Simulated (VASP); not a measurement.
A run of VASP 6.6.1 is set up as follows.

The input INCAR:

```
PREC = Accurate
ENCUT = 500
EDIFF = 1E-6
ISMEAR = 0
SIGMA = 0.1
LREAL = F
LASPH = T
NELM = 200
ALGO = Normal
ISIF = 2
LWAVE = F
LCHARG = T
GGA = PE
LELF = T
LVHAR = T
NBANDS = 38
GGA_COMPAT = F
LMAXMIX = 6
```

KPOINTS

```
Automatic mesh
0
Gamma
  6 6 6
```

Contents of POSCAR:

```
SmTa3Cl2
1.0
    4.8202579449      0.0000000000      0.0000000000
   -2.4101289725      4.1744658331      0.0000000000
    0.0000000000      0.0000000000      6.1352655836
Sm Ta Cl
1 3 2
Direct
    0.6666666667      0.3333333333      0.9778538001
    0.0000000000      0.0000000000      0.5604484738
    0.3333333333      0.6666666667      0.4553970647
    0.6666666667      0.3333333333      0.4912868008
    0.0000000000      0.0000000000      0.9538009107
    0.3333333333      0.6666666667      0.0612129499
```

Potentials or basis: VASP PAW PBE potentials, release 64 (Sm_3, Ta_pv, Cl), 4f in core.

Launch:

```bash
$ cat potpaw_PBE.64/Sm_3/POTCAR potpaw_PBE.64/Ta_pv/POTCAR potpaw_PBE.64/Cl/POTCAR > POTCAR
$ mpirun -np 1 vasp_std > vasp.out
```

What does it give for the largest force?

0.018 eV/Å.

What does it give for the pressure?

6.7 GPa.

What does it give for the band gap on the k mesh?

Zero (bands 29 and 30 overlap by 1.04 eV).

Forces on the atoms (eV/Å):
```
Sm   0.000  0.000  0.011
Ta   0.000  0.000 -0.018
Ta   0.000  0.000  0.007
Ta   0.000  0.000  0.000
Cl   0.000  0.000  0.012
Cl   0.000  0.000 -0.011
```

Caveat: the cell stands under pressure; spin-orbit coupling is left out, which moves the levels of the heavy elements; the 4f electrons are frozen in the core, so they carry no moment and show no levels; the run has no spin polarisation. Spin polarisation is off, so any magnetic state and its effect on volume and gap are missing.

Cost: the PBE single point behind this (6 atoms in its input) took 89 s (wall time) on one MPI rank of Intel Xeon Platinum 8559C (Emerald Rapids). The host was shared with other jobs.
